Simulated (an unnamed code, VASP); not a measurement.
SiNi: VASP beside the unnamed code

Contents of INCAR:

```
PREC = Accurate
ENCUT = 600
EDIFF = 1E-6
ISMEAR = 0
SIGMA = 0.15
LREAL = F
LASPH = T
NELM = 120
ALGO = Normal
ISIF = 2
LWAVE = F
LCHARG = T
GGA = PE
LELF = T
LVHAR = T
NBANDS = 22
GGA_COMPAT = F
```

KPOINTS

```
Automatic mesh
0
Gamma
  16 14 10
```

POSCAR

```
SiNi
1.0
    3.0266200000      0.0000000000      0.0000000000
    0.0000000000      3.2735000000      0.0000000000
    0.0000000000      0.0000000000      4.2279840000
Si Ni
2 2
Direct
    0.5000000000      0.5000000000      0.8423000000
    0.0000000000      0.0000000000      0.1577000000
    0.5000000000      0.5000000000      0.3442200000
    0.0000000000      0.0000000000      0.6557800000
```

Input for the unnamed code:

```yaml
crystal:
  lattice:
    - [3.02662, 0.0, 0.0]
    - [0.0, 3.2735, 0.0]
    - [0.0, 0.0, 4.227984]
  atoms:
    - { symbol: Si, position: [0.5, 0.5, 0.8423] }
    - { symbol: Si, position: [0.0, 0.0, 0.1577] }
    - { symbol: Ni, position: [0.5, 0.5, 0.34422] }
    - { symbol: Ni, position: [0.0, 0.0, 0.65578] }
basis:
  ecutwfc: 420
kpoints:
  mp_grid: { grid: [16, 14, 10] }
hamiltonian:
  xc: pbe
scf:
  occupations: { method: gaussian, width: 0.15 }
output:
  forces: true
  stress: true
  eigenvalues: true
```

Change from the starting cell: strain -0.1000 x Voigt [0, 0, 1, 0, 0, 0], atoms carried along.

Alike in both runs: task single point; functional PBE; k mesh 16 × 14 × 10; occupations gaussian, width 0.15 eV; no spin polarisation.

|  | VASP | unnamed code |
| --- | --- | --- |
| version | VASP 6.6.1 | unnamed code |
| potentials or method | VASP PAW PBE potentials, release 64 (Si, Ni) | scalar-relativistic, plane waves, PAW |
| plane-wave cutoff (eV) | 600 | 420 |
| valence electrons in the cell | 28 | 44 |

```tsv
	VASP	unnamed code	unnamed code less VASP
gap on the k mesh at the Fermi level (eV)	none	none	-
pressure (GPa)	35.9	36.1	+0.23
traceless stress, the component that is largest in VASP (GPa)	40.80	40.68	-0.114
rms of the force components (eV/Å)	0.276	0.279	+0.0029
```

Atom by atom the forces differ by 0.003 eV/Å (rms over components). A gap of «none» marks a metal or a gap that the smearing closes. Both programs put the cell under a high pressure, so it lies far from rest at this level. VASP's potentials hold 28 valence electrons a cell and the unnamed code's 44, so a difference there can come from the potentials and not from the codes.

How long it took:

|  | VASP | unnamed code |
| --- | --- | --- |
| wall time | not given | 6 s |
| run on | 1 core | 4 threads |
| processor | virtual AMD Turin | Arm Neoverse V2 |
| launch command | `mpirun -np 1 vasp_std > vasp.out` | `dft run input.yaml --threads 4 --pin off --max-ram 9216MiB --backend cpu --events-out ev --progress --plain --runs-dir out` |

Each run was timed once on a host shared with other jobs, which can slow it. A run may also have computed things that aren't shown. The unnamed code was a development build.
